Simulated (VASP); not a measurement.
Crystal: BeCdO2.

```xyz
4
Lattice="3.7595 0.0000 0.0000 0.0000 3.7595 0.0000 0.0000 0.0000 3.0977" Properties=species:S:1:pos:R:3 pbc="T T T"
Be    1.8798    1.8798    1.5489
Cd    0.0000    0.0000    0.0000
O     0.0000    1.8798    0.0000
O     1.8798    0.0000    0.0000
```

The cell was generated, and may not be a known phase.

```yaml
Program: VASP 6.6.1
Task: relaxation of cell and atoms
Functional: PBE
Potentials_or_basis: VASP PAW PBE potentials, release 64 (Be, Cd, O)
Cutoff: 600 eV
k_mesh: 4 × 4 × 5
Occupations: gaussian, width 0.15 eV
Spin: no spin polarisation
```

At the start: pressure 50.3 GPa; volume 10.95 Å³/atom.

Where does the relaxation end?

Over 10 steps the energy falls by 608.4 meV/atom and the volume is 12.41 Å³/atom (+13.3 %); space group P4/mmm (No. 123, to 0.1 Å) before and after.

Step by step:
| step | energy change (eV) | largest force (eV/Å) | pressure (GPa) | volume (Å³) |
| --- | --- | --- | --- | --- |
| 1 | 0.0000 | 0.0000 | 50.31 | 43.78 |
| 2 | -0.3193 | 0.0000 | -21.93 | 67.49 |
| 3 | -2.3130 | 0.0000 | -5.90 | 54.10 |
| 4 | -2.3204 | 0.0000 | -4.53 | 53.60 |
| 5 | -2.3210 | 0.0000 | -3.88 | 53.37 |
| 6 | -2.4101 | 0.0000 | -2.44 | 51.40 |
| 7 | -2.4315 | 0.0000 | -1.22 | 50.16 |
| 8 | -2.4319 | 0.0000 | -0.99 | 49.95 |
| 9 | -2.4322 | 0.0000 | 0.97 | 49.33 |
| 10 | -2.4334 | 0.0000 | 0.03 | 49.63 |

Final structure:
```cif
data_structure
_symmetry_space_group_name_H-M 'P 1'
_symmetry_Int_Tables_number 1
_cell_length_a 4.1773
_cell_length_b 4.1773
_cell_length_c 2.8439
_cell_angle_alpha 90.000
_cell_angle_beta 90.000
_cell_angle_gamma 90.000
_cell_volume 49.63
loop_
_atom_site_label
_atom_site_type_symbol
_atom_site_fract_x
_atom_site_fract_y
_atom_site_fract_z
_atom_site_occupancy
Be1 Be 0.50000 0.50000 0.50000 1
Cd1 Cd 0.00000 0.00000 0.00000 1
O1 O 0.00000 0.50000 0.00000 1
O2 O 0.50000 0.00000 0.00000 1
```

Caveat: the k points lie up to 0.44 Å⁻¹ apart in the final cell, too coarse for converged energies and pressures of a metal.

Run time: the PBE cell relaxation behind this (4 atoms in its input) took 95 s on one MPI rank of Intel Xeon 8481C. Command: `mpirun -np 1 vasp_std > vasp.out`. The host was shared with other jobs.
